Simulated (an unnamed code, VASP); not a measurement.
**SnSb2: VASP beside the unnamed code**

```
Sn Sb
1.0
     2.09474    1.20940    5.79480
    -2.09474    1.20940    5.79480
     0.00000   -2.41880    5.79480
Sn Sb
1 2
Direct
  0.00000 0.00000 0.00000
  0.77362 0.77362 0.77362
  0.22638 0.22638 0.22638
```

Alike in both runs: functional r2SCAN; k mesh 6 × 6 × 6; occupations gaussian, width 0.1 eV; no spin polarisation.

The unnamed code relaxed the structure, and its values are those at the end. VASP's run is a single point on that final structure, the one shown.

```csv
,VASP,unnamed code
version,VASP 6.6.1,unnamed code
potentials or method,"VASP PAW PBE potentials, release 64 (Sn_d, Sb)","scalar-relativistic, plane waves, PAW"
plane-wave cutoff (eV),520,500
valence electrons in the cell,24,44
```

|  | VASP | unnamed code | unnamed code less VASP |
| --- | --- | --- | --- |
| gap on the k mesh at the Fermi level (eV) | none | none | - |
| pressure (GPa) | 0.2 | 0.1 | -0.01 |
| rms of the force components (eV/Å) | 0.020 | 0.019 | -0.0011 |

VASP's potentials were made for PBE, not for r2SCAN. A gap of «none» marks a metal or a gap that the smearing closes. VASP's potentials hold 24 valence electrons a cell and the unnamed code's 44, so a difference there can come from the potentials and not from the codes.

Spin-orbit coupling is off throughout.

Cost of the runs:

- unnamed code: 98 s of wall time on 1 thread of an Arm Neoverse V1, started by `dft run input.yaml --threads 1 --pin off --max-ram 2560MiB --backend cpu --events-out ev --progress --plain --runs-dir out`.

Each run was timed once on a shared host, so it is rough. The unnamed code's time covers its whole relaxation, of 7 steps. The unnamed code was a development build. These times show the scale of the cost.
